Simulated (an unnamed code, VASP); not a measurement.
Cs2Ta in VASP and in the unnamed code

```
Cs Ta
1.0
     6.72249    0.00000    0.00000
    -3.36125    5.82185    0.00000
     0.00000    0.00000    3.20742
Cs Ta
2 1
Direct
  0.33333 0.66667 0.50000
  0.66667 0.33333 0.50000
  0.00000 0.00000 0.00000
```

Alike in both runs: functional PBE; k mesh 12 × 12 × 14; occupations gaussian, width 0.1 eV; no spin polarisation.

The unnamed code relaxed the structure, and its values are those at the end. VASP's run is a single point on that final structure, the one shown.

|  | VASP | unnamed code |
| --- | --- | --- |
| version | VASP 6.6.1 | unnamed code |
| potentials or method | VASP PAW PBE potentials, release 64 (Cs_sv, Ta_pv) | scalar-relativistic, plane waves, PAW |
| plane-wave cutoff (eV) | 520 | 420 |
| valence electrons in the cell | 29 | 31 |

The unnamed code gave:

```
gap on the k mesh at the Fermi level (eV) : none
pressure (GPa)                            : 0.0
```

**Question.** What did VASP give for the same quantities?

**Answer.** gap on the k mesh at the Fermi level (eV): none; pressure (GPa): 0.1.

A gap of «none» marks a metal or a gap that the smearing closes. With one functional, cell and mesh, what is left measures potentials, basis and numerics. VASP's potentials hold 29 valence electrons a cell and the unnamed code's 31, so a difference there can come from the potentials and not from the codes.

Spin-orbit coupling is off throughout.

Cost of the runs:

- unnamed code: 106 s of wall time on 1 thread of an Arm Neoverse V1, started by `dft run input.yaml --threads 1 --pin off --max-ram 2560MiB --backend cpu --events-out ev --progress --plain --runs-dir out`.

Each run was timed once on a shared host, so it is rough. The unnamed code's time covers its whole relaxation, of 4 steps. The unnamed code was a development build. These times show the scale of the cost.
